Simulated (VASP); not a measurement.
# AcP (P-6m2) in VASP: notebook

AcP is run at these levels: PBE; tasks: relaxation of shape and atoms at fixed volume.

Everything below comes from runs of VASP 6.6.1. Logs are shortened: lines on timing, memory, paths and dates and some standing lists are left out, and cuts for length are marked.

### 1 The cell of the first run

Symmetry: P-6m2, No. 187, hexagonal system. The conventional cell has a = 4.280 Å, b = 4.280 Å, c = 3.917 Å, α = 90.00°, β = 90.00°, γ = 120.00°. Within 4.1 Å of Ac (site symmetry -6m2) lie 6 P at 3.15 Å and 2 Ac at 3.92 Å. Within 4.1 Å of P (site symmetry -6m2) lie 6 Ac at 3.15 Å and 2 P at 3.92 Å.

### 2 Relaxation of shape and atoms at fixed volume, PBE (31.07 Å³/atom)

INCAR

```
ALGO = Normal ; EDIFF = 1E-7
EDIFFG = -0.04 ; ENCUT = 500
GGA = PE ; GGA_COMPAT = F
IBRION = 2 ; ISIF = 4
ISMEAR = 0 ; LASPH = T
LCHARG = F ; LMAXMIX = 6
LREAL = F ; LWAVE = F
NELM = 200 ; NELMIN = 4
NSW = 60 ; PREC = Accurate
SIGMA = 0.05
```

KPOINTS

```
k-points
0
Gamma
  6 6 4
```

POSCAR

```
AcP
1.0
    4.2798135171      0.0000000000      0.0000000000
   -2.1399067585      3.7064272293      0.0000000000
    0.0000000000      0.0000000000      3.9171351543
Ac P
1 1
Direct
    0.0000000000      0.0000000000      0.0000000000
    0.6666666667      0.3333333333      0.5000000000
```

Potentials or basis: VASP PAW PBE potentials, release 64 (Ac, P).

Launch:

```sh
cat potpaw_PBE.64/Ac/POTCAR potpaw_PBE.64/P/POTCAR > POTCAR
mpirun -np 1 vasp_std > vasp.out
```

OUTCAR:

```text
EDIFF = 1E-7
   EDIFFG = -0.04
   ENCUT = 500
   GGA = PE
   IBRION = 2
   ISIF = 4
   ISMEAR = 0
   LASPH = T
   LREAL = F
   NELM = 200
   NELMIN = 4
   NSW = 60
   PREC = Accurate

 ion  position               nearest neighbor table
   1  0.000  0.000  0.000-   2 3.15   2 3.15   2 3.15   2 3.15   2 3.15   2 3.15
   2  0.667  0.333  0.500-   1 3.15   1 3.15   1 3.15   1 3.15   1 3.15   1 3.15

  LATTYP: Found a hexagonal cell.
 ALAT       =     4.2798135171
 C/A-ratio  =     0.9152583725

  Lattice vectors:

 A1 = (   4.2798135171,   0.0000000000,   0.0000000000)
 A2 = (  -2.1399067585,   3.7064272293,   0.0000000000)
 A3 = (   0.0000000000,   0.0000000000,   3.9171351543)

Analysis of symmetry for initial positions (statically):
=====================================================================
 Subroutine PRICEL returns:
 Original cell was already a primitive cell.

 Routine SETGRP: Setting up the symmetry group for a
 hexagonal supercell.

 Subroutine GETGRP returns: Found 12 space group operations
 (whereof 12 operations were pure point group operations)
 out of a pool of 24 trial point group operations.

The static configuration has the point symmetry D_3h.

Analysis of symmetry for dynamics (positions and initial velocities):
=====================================================================
 Subroutine PRICEL returns:
 Original cell was already a primitive cell.

 Routine SETGRP: Setting up the symmetry group for a
 hexagonal supercell.

 Subroutine GETGRP returns: Found 12 space group operations
 (whereof 12 operations were pure point group operations)
 out of a pool of 24 trial point group operations.

The dynamic configuration has the point symmetry D_3h.

 Subroutine INISYM returns: Found 12 space group operations
 (whereof 12 operations are pure point group operations),
 and found     1 'primitive' translations

----------------------------------------------------------------------------------------

                                     Primitive cell

  volume of cell :      62.1368

  direct lattice vectors                    reciprocal lattice vectors
     4.279813517  0.000000000  0.000000000     0.233655040  0.134900800  0.000000000
    -2.139906759  3.706427229  0.000000000     0.000000000  0.269801601  0.000000000
     0.000000000  0.000000000  3.917135154     0.000000000  0.000000000  0.255288613

  length of vectors
     4.279813517  4.279813517  3.917135154     0.269801601  0.269801601  0.255288613

  position of ions in fractional coordinates (direct lattice)
     0.000000000  0.000000000  0.000000000
     0.666666667  0.333333333  0.500000000

  ion indices of the primitive-cell ions
   primitive index   ion index
                 1           1
                 2           2

----------------------------------------------------------------------------------------

 KPOINTS: k-points

Automatic generation of k-mesh.
 Grid dimensions read from file:
 generate k-points for:    6    6    4

 Generating k-lattice:

  Cartesian coordinates                     Fractional coordinates (reciprocal lattice)
     0.038942507  0.022483467  0.000000000     0.166666667  0.000000000  0.000000000
     0.000000000  0.044966933  0.000000000     0.000000000  0.166666667  0.000000000
     0.000000000  0.000000000  0.063822153     0.000000000  0.000000000  0.250000000

  Length of vectors
     0.044966933  0.044966933  0.063822153

  Shift w.r.t. Gamma in fractional coordinates (k-lattice)
     0.000000000  0.000000000  0.000000000

 Subroutine IBZKPT returns following result:
 ===========================================

 Found     21 irreducible k-points:

 Following reciprocal coordinates:
            Coordinates               Weight
  0.000000  0.000000  0.000000      1.000000
  0.166667  0.000000  0.000000      6.000000
  0.333333 -0.000000  0.000000      6.000000
  0.500000 -0.000000  0.000000      3.000000
  0.166667  0.166667  0.000000      6.000000
  0.333333  0.166667  0.000000     12.000000
[... 13 lines left out ...]
  0.333333  0.166667  0.500000     12.000000
  0.333333  0.333333  0.500000      2.000000
   k-points           NKPTS =     21   k-points in BZ     NKDIM =     21   number of bands    NBANDS=     12
   number of dos      NEDOS =    301   number of ions     NIONS =      2
   total plane-waves  NPLWV =  30720
   dimension x,y,z NGX =    32 NGY =   32 NGZ =   30
   dimension x,y,z NGXF=    64 NGYF=   64 NGZF=   60
   ions per type =               1   1
   NGX,Y,Z   is equivalent  to a cutoff of  12.43, 12.43, 12.73 a.u.
   NGXF,Y,Z  is equivalent  to a cutoff of  24.86, 24.86, 25.46 a.u.
 SYSTEM =  unknown system
   PREC   = accura    normal or accurate (medium, high low for compatibility)
   ISTART =      0    job   : 0-new  1-cont  2-samecut
   ICHARG =      2    charge: 1-file 2-atom 10-const
   ISPIN  =      1    spin polarized calculation?
   LNONCOLLINEAR =      F non collinear calculations
   LSORBIT =      F    spin-orbit coupling
   LASPH  =      T    aspherical Exc in radial PAW
   ENCUT  =  500.0 eV  36.75 Ry    6.06 a.u.   7.80  7.80  7.14*2*pi/ulx,y,z
   NELM   =    200;   NELMIN=  4; NELMDL= -5     # of ELM steps
   EDIFF  = 0.1E-06   stopping-criterion for ELM
   LREAL  =      F    real-space projection
   EDIFFG = -.4E-01   stopping-criterion for IOM
   NSW    =     60    number of steps for IOM
   IBRION =      2    ionic relax: 0-MD 1-quasi-New 2-CG
   NFREE  =      1    steps in history (QN), initial steepest desc. (CG)
   ISIF   =      4    stress and relaxation
   ISYM   =      2    0-nonsym 1-usesym 2-fastsym
   POTIM  = 0.5000    time-step for ionic-motion
   TEBEG  =    0.0;   TEEND  =   0.0 temperature during run
   PSTRESS=    0.0 pullay stress
   NELECT =      16.0000    total number of electrons
   NUPDOWN=      -1.0000    fix difference up-down
   EMIN   =  10.00;   EMAX   =-10.00  energy-range for DOS
[... 5 lines left out ...]
     AMIX     =   0.40;   BMIX     =  1.00
     AMIX_MAG =   1.60;   BMIX_MAG =  1.00
  volume/ion in A,a.u.               =      31.07       209.66
  Fermi-wavevector in a.u.,A,eV,Ry     =   1.041514  1.968176 14.758945  1.084752
  Thomas-Fermi vector in A             =   2.176138
   LORBIT       =      0    0 simple, 1 ext, 2 COOP (PROOUT), +10 PAW based schemes
   GGA     = PE    functional components
   LHFCALC =     F    Hartree Fock is set to
   AEXX    =    0.0000 exact exchange contribution
   IVDW    =     0    specifies the selected vdW correction
   LEPSILON=     F    determine dielectric tensor
   LRPA    =     F    only Hartree local field effects (RPA)
 conjugate gradient relaxation of ions
 non-spin polarized calculation
 Gauss-broadening in eV      SIGMA  =   0.05
  energy-cutoff  :      500.00
  volume of cell :       62.14
 maximum number of plane-waves:      1605
 NGX is ok and might be reduce to    32
   NGX = 15   NGY = 15   NGZ = 15

--------------------------------------- Ionic step        1  -------------------------------------------

 number of electron      16.0000000 magnetization

 Free energy of the ion-electron system (eV)
  ---------------------------------------------------
  ext. energy  EPLUGINS =         0.00000000
  ---------------------------------------------------
  free energy    TOTEN  =       -11.87401152 eV

  energy without entropy =      -11.87397963  energy(sigma->0) =      -11.87399558

------------------------ aborting loop because EDIFF is reached ----------------------------------------

  FORCE on cell =-STRESS in cart. coord.  units (eV):
  Direction    XX          YY          ZZ          XY          YZ          ZX
  --------------------------------------------------------------------------------------
  -------------------------------------------------------------------------------------
  Total       -0.0826215     -0.0826215      0.1333554     -0.0000000     -0.0000000      0.0000000
  in kB       -2.1303679     -2.1303679      3.4385263     -0.0000000     -0.0000000      0.0000000
  external PRESSURE =      -0.2740699 kB  Pullay stress =       0.0000000 kB

 VOLUME and BASIS-vectors are now :
 -----------------------------------------------------------------------------
  energy-cutoff  :      500.00
  volume of cell :       62.14
      direct lattice vectors                 reciprocal lattice vectors
     4.279813517  0.000000000  0.000000000     0.233655040  0.134900800  0.000000000
    -2.139906759  3.706427229  0.000000000     0.000000000  0.269801601  0.000000000
     0.000000000  0.000000000  3.917135154     0.000000000  0.000000000  0.255288613

 POSITION                                       TOTAL-FORCE (eV/Angst)
 -----------------------------------------------------------------------------------
      0.00000      0.00000      0.00000        -0.000000      0.000000      0.000000
      2.13991      1.23548      1.95857         0.000000      0.000000      0.000000
 -----------------------------------------------------------------------------------
    total drift:                               -0.000000      0.000000      0.000000

  FREE ENERGIE OF THE ION-ELECTRON SYSTEM (eV)
  ---------------------------------------------------
  free  energy   TOTEN  =       -11.8740115215 eV

  energy  without entropy=      -11.8739796330  energy(sigma->0) =      -11.87399558

--------------------------------------- Ionic step        2  -------------------------------------------

 number of electron      16.0000000 magnetization

 Free energy of the ion-electron system (eV)
  ---------------------------------------------------
  ext. energy  EPLUGINS =         0.00000000
  ---------------------------------------------------
  free energy    TOTEN  =       -11.87431569 eV

  energy without entropy =      -11.87430262  energy(sigma->0) =      -11.87430916

 E-fermi :   5.7336     XC(G=0):  -9.5024

 val. band max:        5.6266927527   @ k =   0.3333   0.3333   0.5000
 cond. band min:       5.8400155087   @ k =   0.5000  -0.0000   0.0000
 fundamental gap:      0.2133227560
 Fermi energy:         5.7336373974

 k-point     1 :       0.0000    0.0000    0.0000
  band No.  band energies     occupation
      1     -29.1970      2.00000
      2      -8.7854      2.00000
      3      -8.7854      2.00000
      4      -8.6143      2.00000
      5      -3.7951      2.00000
      6       4.6164      2.00000
      7       4.6164      2.00000
      8       5.5700      2.00000
      9       5.9536      0.00000
     10       7.3414      0.00000
     11       9.5913      0.00000
     12       9.5913      0.00000

 k-point     2 :       0.1667    0.0000    0.0000
  band No.  band energies     occupation
      1     -29.1901      2.00000
      2      -9.0050      2.00000
      3      -8.8252      2.00000
      4      -8.5897      2.00000
      5      -3.4778      2.00000
      6       3.8479      2.00000
      7       4.8216      2.00000
      8       5.6103      1.99952
      9       5.9029      0.00000
     10       8.4205      0.00000
     11       8.8661      0.00000
     12       9.5360      0.00000

 k-point     3 :       0.3333   -0.0000    0.0000
  band No.  band energies     occupation
      1     -29.1763      2.00000
      2      -9.3869      2.00000
      3      -8.9031      2.00000
      4      -8.5400      2.00000
      5      -2.8868      2.00000
      6       3.0120      2.00000
      7       5.0520      2.00000
      8       5.2044      2.00000
      9       6.1208      0.00000
     10       8.4042      0.00000
     11       9.8056      0.00000
     12      10.0065      0.00000
[... 241 lines left out ...]
 k-point    20 :       0.3333    0.1667    0.5000
  band No.  band energies     occupation
      1     -29.1318      2.00000
      2      -9.3760      2.00000
      3      -9.2161      2.00000
      4      -8.9030      2.00000
      5      -2.9191      2.00000
      6       3.1824      2.00000
      7       3.5370      2.00000
      8       5.1433      2.00000
      9       7.3170      0.00000
     10       9.4189      0.00000
     11       9.9885      0.00000
     12      10.6411      0.00000

 k-point    21 :       0.3333    0.3333    0.5000
  band No.  band energies     occupation
      1     -29.1285      2.00000
      2      -9.3373      2.00000
      3      -9.1451      2.00000
      4      -9.0708      2.00000
      5      -2.9965      2.00000
      6       2.7517      2.00000
      7       3.8395      2.00000
      8       5.6267      1.99751
      9       7.8551      0.00000
     10       8.9885      0.00000
     11      10.1428      0.00000
     12      10.2438      0.00000

------------------------ aborting loop because EDIFF is reached ----------------------------------------

  FORCE on cell =-STRESS in cart. coord.  units (eV):
  Direction    XX          YY          ZZ          XY          YZ          ZX
  --------------------------------------------------------------------------------------
  -------------------------------------------------------------------------------------
  Total       -0.0153034     -0.0153034     -0.0686840     -0.0000000     -0.0000000      0.0000000
  in kB       -0.3945924     -0.3945924     -1.7709940     -0.0000000     -0.0000000      0.0000000
  external PRESSURE =      -0.8533929 kB  Pullay stress =       0.0000000 kB

 VOLUME and BASIS-vectors are now :
 -----------------------------------------------------------------------------
  energy-cutoff  :      500.00
  volume of cell :       62.14
      direct lattice vectors                 reciprocal lattice vectors
     4.272394277 -0.000000000  0.000000000     0.234060795  0.135135063 -0.000000000
    -2.136197139  3.700001979  0.000000000     0.000000000  0.270270126  0.000000000
     0.000000000 -0.000000000  3.930751594     0.000000000  0.000000000  0.254404273

 POSITION                                       TOTAL-FORCE (eV/Angst)
 -----------------------------------------------------------------------------------
      4.27239     -0.00000      0.00000         0.000000     -0.000000      0.000000
      2.13620      1.23333      1.96538        -0.000000      0.000000      0.000000
 -----------------------------------------------------------------------------------
    total drift:                               -0.000000      0.000000     -0.000000

  FREE ENERGIE OF THE ION-ELECTRON SYSTEM (eV)
  ---------------------------------------------------
  free  energy   TOTEN  =       -11.8743156937 eV

  energy  without entropy=      -11.8743026171  energy(sigma->0) =      -11.87430916

 reached required accuracy - stopping structural energy minimisation
```

Run time: 57 s. Hardware: 1 thread of Intel Xeon 8259CL, shared host; peak memory 0.2 GiB.

Results:

| Quantity | Value |
| --- | --- |
| Free energy | -11.8743 eV |
| Energy gained by relaxing | 0.2 meV/atom |
| Ionic steps | 2 |
| Pressure after relaxing | -0.1 GPa |
| Band gap on the k mesh | 0.21 eV (least direct gap 0.29 eV) |

Step by step:
```tsv
step	energy change (eV)	largest force (eV/Å)	pressure (GPa)	volume (Å³)
1	0.0000	0.0000	-0.03	62.14
2	-0.0003	0.0000	-0.09	62.14
```

Final structure:
```cif
data_structure
_symmetry_space_group_name_H-M 'P 1'
_symmetry_Int_Tables_number 1
_cell_length_a 4.2724
_cell_length_b 4.2724
_cell_length_c 3.9308
_cell_angle_alpha 90.000
_cell_angle_beta 90.000
_cell_angle_gamma 120.000
_cell_volume 62.14
loop_
_atom_site_label
_atom_site_type_symbol
_atom_site_fract_x
_atom_site_fract_y
_atom_site_fract_z
_atom_site_occupancy
Ac1 Ac 0.00000 0.00000 0.00000 1
P1 P 0.66667 0.33333 0.50000 1
```

Caveat: spin-orbit coupling is left out, which moves the levels of the heavy elements. A k mesh can miss the band edges.

(Part 1 of 2 ends here.)
